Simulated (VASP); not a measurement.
# Ho2O (Cm) in VASP: relaxation of cell and atoms with PBE

Aim: the relaxation of cell and atoms of Ho2O with PBE.

Everything below comes from runs of VASP 6.6.1. Logs are shortened: lines on timing, memory, paths and dates and some standing lists are left out, and cuts for length are marked.

### Step 1. The cell of the first run

The structure is monoclinic, space group Cm (No. 8). Conventional cell: a = 5.641 Å, b = 4.540 Å, c = 5.669 Å, α = 90.00°, β = 109.59°, γ = 90.00°. Ho (site symmetry m) has 4 O at 2.34 to 2.97 Å and 3 Ho at 2.81 to 3.00 Å within 3.1 Å. Within 3.3 Å of Ho (site symmetry m) lie 2 O at 2.51 to 3.16 Å and 3 Ho at 2.81 to 3.00 Å. O (site symmetry m) has 6 Ho at 2.34 to 3.16 Å within 3.2 Å.

The cell was generated, and may not be a known phase.

### Step 2. Relaxation of cell and atoms, PBE

The input, INCAR:

```
SYSTEM = Ho2O
ALGO = Normal
EDIFF = 1E-7
EDIFFG = -0.08
ENCUT = 600
GGA = PE
GGA_COMPAT = .FALSE.
IBRION = 2
ISIF = 3
ISMEAR = 0
LASPH = .TRUE.
LCHARG = .FALSE.
LMAXMIX = 6
LREAL = .FALSE.
LWAVE = .FALSE.
NELM = 200
NELMIN = 4
NSW = 36
PREC = Accurate
SIGMA = 0.2
```

The input, KPOINTS:

```
k-points
0
G
  6 6 4
  0 0 0
```

The input, POSCAR:

```
Ho2O
1.0
    2.8203458900     -2.2702096200      0.0000000000
    2.8203458900      2.2702096200      0.0000000000
   -1.9008200800      0.0000000000      5.3409653800
Ho O
2 1
Direct
    0.6513397000      0.6513397000      0.2176675900
    0.1447102100      0.1447102100      0.5618953700
    0.1337394200      0.1337394200      0.1155988600
```

Potentials or basis: VASP PAW PBE potentials, release 64 (Ho_3, O), 4f in core.

Run with:

```
$ cat potpaw_PBE.64/Ho_3/POTCAR potpaw_PBE.64/O/POTCAR > POTCAR
$ mpirun -np 1 vasp_std > vasp.out
```

OUTCAR:

```text
SYSTEM = Ho2O
   EDIFF = 1E-7
   EDIFFG = -0.08
   ENCUT = 600
   GGA = PE
   IBRION = 2
   ISIF = 3
   ISMEAR = 0
   LASPH = .TRUE.
   LREAL = .FALSE.
   NELM = 200
   NELMIN = 4
   NSW = 36
   PREC = Accurate

 ion  position               nearest neighbor table
   1  0.651  0.651  0.218-   3 2.34   3 2.34   3 2.78   2 2.81   2 3.00   2 3.00
   2  0.145  0.145  0.562-   3 2.51   1 2.81   1 3.00   1 3.00
   3  0.134  0.134  0.116-   1 2.34   1 2.34   2 2.51   1 2.78

  LATTYP: Found a base centered monoclinic cell.
 ALAT       =     5.6406917800
 B/A-ratio  =     0.8049401416
 C/A-ratio  =     1.0050415130
 COS(beta)  =    -0.3352931192

  Lattice vectors:

 A1 = (   2.8203458900,  -2.2702096200,   0.0000000000)
 A2 = (   2.8203458900,   2.2702096200,   0.0000000000)
 A3 = (  -1.9008200800,   0.0000000000,   5.3409653800)

Analysis of symmetry for initial positions (statically):
=====================================================================
 Subroutine PRICEL returns:
 Original cell was already a primitive cell.

 Routine SETGRP: Setting up the symmetry group for a
 base centered monoclinic supercell.

 Subroutine GETGRP returns: Found  2 space group operations
 (whereof  2 operations were pure point group operations)
 out of a pool of  4 trial point group operations.

The static configuration has the point symmetry C_1h.

Analysis of symmetry for dynamics (positions and initial velocities):
=====================================================================
 Subroutine PRICEL returns:
 Original cell was already a primitive cell.

 Routine SETGRP: Setting up the symmetry group for a
 base centered monoclinic supercell.

 Subroutine GETGRP returns: Found  2 space group operations
 (whereof  2 operations were pure point group operations)
 out of a pool of  4 trial point group operations.

The dynamic configuration has the point symmetry C_1h.

 Subroutine INISYM returns: Found  2 space group operations
 (whereof  2 operations are pure point group operations),
 and found     1 'primitive' translations

----------------------------------------------------------------------------------------

                                     Primitive cell

  volume of cell :      68.3940

  direct lattice vectors                    reciprocal lattice vectors
     2.820345890 -2.270209620  0.000000000     0.177283220 -0.220243979  0.063094119
     2.820345890  2.270209620  0.000000000     0.177283220  0.220243979  0.063094119
    -1.900820080  0.000000000  5.340965380     0.000000000  0.000000000  0.187232069

  length of vectors
     3.620525191  3.620525191  5.669129401     0.289685378  0.289685378  0.187232069

  position of ions in fractional coordinates (direct lattice)
     0.651339700  0.651339700  0.217667590
     0.144710210  0.144710210  0.561895370
     0.133739420  0.133739420  0.115598860

  ion indices of the primitive-cell ions
   primitive index   ion index
                 1           1
                 2           2
                 3           3

----------------------------------------------------------------------------------------

 KPOINTS: k-points

Automatic generation of k-mesh.
 Grid dimensions read from file:
 generate k-points for:    6    6    4

 Generating k-lattice:

  Cartesian coordinates                     Fractional coordinates (reciprocal lattice)
     0.029547203 -0.036707330  0.010515686     0.166666667  0.000000000 -0.000000000
     0.029547203  0.036707330  0.010515686     0.000000000  0.166666667 -0.000000000
     0.000000000  0.000000000  0.046808017     0.000000000  0.000000000  0.250000000

  Length of vectors
     0.048280896  0.048280896  0.046808017

  Shift w.r.t. Gamma in fractional coordinates (k-lattice)
     0.000000000  0.000000000  0.000000000

 Subroutine IBZKPT returns following result:
 ===========================================

 Found     47 irreducible k-points:

 Following reciprocal coordinates:
            Coordinates               Weight
  0.000000  0.000000  0.000000      1.000000
  0.166667  0.000000  0.000000      4.000000
  0.333333 -0.000000  0.000000      4.000000
  0.500000 -0.000000  0.000000      2.000000
  0.166667  0.166667  0.000000      2.000000
  0.333333  0.166667  0.000000      4.000000
[... 16 lines left out ...]
 -0.333333  0.166667  0.250000      4.000000
 -0.166667  0.166667  0.250000      4.000000
 [... further k-points ...]
   k-points           NKPTS =     47   k-points in BZ     NKDIM =     47   number of bands    NBANDS=     16
   number of dos      NEDOS =    301   number of ions     NIONS =      3
   total plane-waves  NPLWV =  43200
   dimension x,y,z NGX =    30 NGY =   30 NGZ =   48
   dimension x,y,z NGXF=    60 NGYF=   60 NGZF=   96
   ions per type =               2   1
   NGX,Y,Z   is equivalent  to a cutoff of  13.78, 13.78, 14.08 a.u.
   NGXF,Y,Z  is equivalent  to a cutoff of  27.55, 27.55, 28.15 a.u.
 SYSTEM =  Ho2O
   PREC   = accura    normal or accurate (medium, high low for compatibility)
   ISTART =      0    job   : 0-new  1-cont  2-samecut
   ICHARG =      2    charge: 1-file 2-atom 10-const
   ISPIN  =      1    spin polarized calculation?
   LNONCOLLINEAR =      F non collinear calculations
   LSORBIT =      F    spin-orbit coupling
   LASPH  =      T    aspherical Exc in radial PAW
   ENCUT  =  600.0 eV  44.10 Ry    6.64 a.u.   7.23  7.23 11.32*2*pi/ulx,y,z
   NELM   =    200;   NELMIN=  4; NELMDL= -5     # of ELM steps
   EDIFF  = 0.1E-06   stopping-criterion for ELM
   LREAL  =      F    real-space projection
   EDIFFG = -.8E-01   stopping-criterion for IOM
   NSW    =     36    number of steps for IOM
   IBRION =      2    ionic relax: 0-MD 1-quasi-New 2-CG
   NFREE  =      1    steps in history (QN), initial steepest desc. (CG)
   ISIF   =      3    stress and relaxation
   ISYM   =      2    0-nonsym 1-usesym 2-fastsym
   POTIM  = 0.5000    time-step for ionic-motion
   TEBEG  =    0.0;   TEEND  =   0.0 temperature during run
   PSTRESS=    0.0 pullay stress
   NELECT =      24.0000    total number of electrons
   NUPDOWN=      -1.0000    fix difference up-down
   EMIN   =  10.00;   EMAX   =-10.00  energy-range for DOS
   EFERMI =   0.00;   METHOD = LEGACY
   ISMEAR =     0;   SIGMA  =   0.20  broadening in eV -4-tet -1-fermi 0-gaus
   EFERMI_NEDOS =   21; number of points for ismear=-14 and -15
   IALGO  =     38    algorithm
   IMIX   =      4    mixing-type and parameters
     AMIX     =   0.40;   BMIX     =  1.00
     AMIX_MAG =   1.60;   BMIX_MAG =  1.00
  volume/ion in A,a.u.               =      22.80       153.85
  Fermi-wavevector in a.u.,A,eV,Ry     =   1.154709  2.182084 18.141367  1.333353
  Thomas-Fermi vector in A             =   2.291343
   LORBIT       =      0    0 simple, 1 ext, 2 COOP (PROOUT), +10 PAW based schemes
   GGA     = PE    functional components
   LHFCALC =     F    Hartree Fock is set to
   AEXX    =    0.0000 exact exchange contribution
   IVDW    =     0    specifies the selected vdW correction
   LEPSILON=     F    determine dielectric tensor
   LRPA    =     F    only Hartree local field effects (RPA)
 conjugate gradient relaxation of ions
 non-spin polarized calculation
 Gauss-broadening in eV      SIGMA  =   0.20
  energy-cutoff  :      600.00
  volume of cell :       68.39
 maximum number of plane-waves:      2295
 NGX is ok and might be reduce to    30
   NGX = 15   NGY = 15   NGZ = 23

--------------------------------------- Ionic step        1  -------------------------------------------

 number of electron      23.9999999 magnetization

 Free energy of the ion-electron system (eV)
  ---------------------------------------------------
  ext. energy  EPLUGINS =         0.00000000
  ---------------------------------------------------
  free energy    TOTEN  =       -16.74566757 eV

  energy without entropy =      -16.66766000  energy(sigma->0) =      -16.70666379

 E-fermi :   3.3710     XC(G=0):  -9.8874

 val. band max:        3.3628797454   @ k =   0.5000   0.3333   0.0000
 cond. band min:       3.3932602885   @ k =  -0.3333  -0.3333   0.2500
 fundamental gap:      0.0303805431
 Fermi energy:         3.3709741867

 k-point     1 :       0.0000    0.0000    0.0000
  band No.  band energies     occupation
      1     -21.5401      2.00000
      2     -21.0329      2.00000
      3     -20.9133      2.00000
      4     -20.7352      2.00000
      5     -20.4703      2.00000
      6     -20.2737      2.00000
[... 8 lines left out ...]
     15       5.1712      0.00000
     16       5.5181      0.00000
[... 420 lines left out ...]
  band No.  band energies     occupation
      1     -21.5887      2.00000
      2     -21.2736      2.00000
      3     -21.0971      2.00000
      4     -20.5743      2.00000
      5     -20.5296      2.00000
      6     -20.2831      2.00000
[... 8 lines left out ...]
     15       4.9297      0.00000
     16       5.8041      0.00000

 [... further k-points ...]

------------------------ aborting loop because EDIFF is reached ----------------------------------------

  FORCE on cell =-STRESS in cart. coord.  units (eV):
  Direction    XX          YY          ZZ          XY          YZ          ZX
  --------------------------------------------------------------------------------------
  -------------------------------------------------------------------------------------
  Total       -2.1778966      0.1731741      1.2725392      0.0000000      0.0000000      6.1205764
  in kB      -51.0187416      4.0567249     29.8101165      0.0000000      0.0000000    143.3787586
  external PRESSURE =      -5.7173001 kB  Pullay stress =       0.0000000 kB
[... 92 lines left out ...]
  FREE ENERGIE OF THE ION-ELECTRON SYSTEM (eV)
  ---------------------------------------------------
  free  energy   TOTEN  =       -18.8279640830 eV

  energy  without entropy=      -18.7535530850  energy(sigma->0) =      -18.79075858

[... ionic steps 4 to 12 ...]

--------------------------------------- Ionic step       13  -------------------------------------------

 number of electron      24.0000003 magnetization

------------------------ aborting loop because EDIFF is reached ----------------------------------------

  FORCE on cell =-STRESS in cart. coord.  units (eV):
  Direction    XX          YY          ZZ          XY          YZ          ZX
  --------------------------------------------------------------------------------------
  -------------------------------------------------------------------------------------
  Total        0.0123193      0.1259740     -0.1119004      0.0000000      0.0000000     -0.0995162
  in kB        0.3422510      3.4997743     -3.1087846      0.0000000      0.0000000     -2.7647308
  external PRESSURE =       0.2444136 kB  Pullay stress =       0.0000000 kB
[... 59 lines left out ...]
  energy  without entropy=      -19.4136501524  energy(sigma->0) =      -19.44864583

--------------------------------------- Ionic step       15  -------------------------------------------

 number of electron      24.0000002 magnetization

 Free energy of the ion-electron system (eV)
  ---------------------------------------------------
  ext. energy  EPLUGINS =         0.00000000
  ---------------------------------------------------
  free energy    TOTEN  =       -19.48507928 eV

  energy without entropy =      -19.41431074  energy(sigma->0) =      -19.44969501

 E-fermi :   4.5656     XC(G=0): -10.8627

 val. band max:        4.5605917761   @ k =   0.1667   0.1667   0.5000
 cond. band min:       4.6024408851   @ k =   0.5000   0.1667   0.2500
 fundamental gap:      0.0418491090
 Fermi energy:         4.5655502922

 k-point     1 :       0.0000    0.0000    0.0000
  band No.  band energies     occupation
      1     -19.7967      2.00000
      2     -19.3644      2.00000
      3     -19.3634      2.00000
      4     -18.9992      2.00000
      5     -18.9413      2.00000
      6     -18.9408      2.00000
[... 8 lines left out ...]
     15       6.4175      0.00000
     16       6.6959      0.00000
[... 420 lines left out ...]
  band No.  band energies     occupation
      1     -19.8380      2.00000
      2     -19.5079      2.00000
      3     -19.4733      2.00000
      4     -19.1853      2.00000
      5     -19.0684      2.00000
      6     -19.0094      2.00000
[... 8 lines left out ...]
     15       7.0422      0.00000
     16       7.1580      0.00000

 [... further k-points ...]

------------------------ aborting loop because EDIFF is reached ----------------------------------------

  FORCE on cell =-STRESS in cart. coord.  units (eV):
  Direction    XX          YY          ZZ          XY          YZ          ZX
  --------------------------------------------------------------------------------------
  -------------------------------------------------------------------------------------
  Total        0.0554187      0.0807660     -0.0468477      0.0000000      0.0000000      0.1129586
  in kB        1.5430707      2.2488359     -1.3044201      0.0000000      0.0000000      3.1452028
  external PRESSURE =       0.8291622 kB  Pullay stress =       0.0000000 kB
[... 18 lines left out ...]
  FREE ENERGIE OF THE ION-ELECTRON SYSTEM (eV)
  ---------------------------------------------------
  free  energy   TOTEN  =       -19.4850792822 eV

  energy  without entropy=      -19.4143107373  energy(sigma->0) =      -19.44969501

 reached required accuracy - stopping structural energy minimisation
```

Wall time 16 min (1 thread of Intel Xeon Platinum 8259CL at 2.50GHz (Skylake/Cascade Lake), shared host); peak memory 0.26 GiB.

What came out:

```yaml
Free_energy: -19.4851 eV
Relaxed_volume: 19.18 Å³/atom
Relaxed_cell: a = 3.391 Å, b = 3.391 Å, c = 5.004 Å, α = 90.23°, β = 90.23°, γ = 89.96°
Space_group_after_relaxing_to_0.1_Å: P4/mmm (No. 123)
Energy_gained_by_relaxing: 913.1 meV/atom
Ionic_steps: 15
Pressure_after_relaxing: 0.1 GPa
Largest_force_after_relaxing: 0.053 eV/Å
Band_gap_on_the_k_mesh: zero (bands 12 and 13 overlap by 1.73 eV)
```

Forces in eV/Å, atoms in the order of the input:
```
Ho  -0.020  0.000  0.028
Ho   0.006  0.000  0.023
O    0.014  0.000 -0.051
```

The path:
```tsv
step	energy change (eV)	largest force (eV/Å)	pressure (GPa)	volume (Å³)
1	0.0000	4.1935	-0.57	68.39
2	-1.8502	1.7103	-3.96	66.87
3	-2.0823	1.3830	-4.13	65.95
4	-2.0604	1.8675	-2.91	63.51
5	-2.1433	1.4875	-3.85	65.00
6	-2.4541	1.1749	1.02	59.44
7	-2.4957	0.9688	4.94	56.57
8	-2.6413	0.9010	0.50	58.09
9	-2.6414	0.9179	0.36	58.16
10	-2.6968	0.5547	-0.88	58.63
11	-2.7227	0.1240	-2.11	59.24
12	-2.7281	0.2052	1.79	56.52
13	-2.7357	0.1198	0.02	57.67
14	-2.7380	0.0908	0.01	57.61
15	-2.7394	0.0531	0.08	57.54
```

Final structure:
```
CELL_PARAMETERS angstrom
2.36408 -2.39706 0.40652
2.36408 2.39706 0.40652
-0.87601 0.00000 4.92642
ATOMIC_POSITIONS crystal
Ho 0.64363 0.64363 0.12995
Ho 0.14296 0.14296 0.63061
O 0.14320 0.14320 0.13461
```

Caveat: the volume moved by over 15 % at a fixed basis, so the end points are rough; spin-orbit coupling is left out, which moves the levels of the heavy elements; the 4f electrons are frozen in the core, so they carry no moment and show no levels; the run has no spin polarisation; the relaxation stopped at a loose force limit of 0.08 eV/Å, so its end isn't a converged minimum. Spin polarisation is off, so any magnetic state and its effect on volume and gap are missing.

The gap in the log of VASP goes by the Fermi energy; the results here count the filled bands.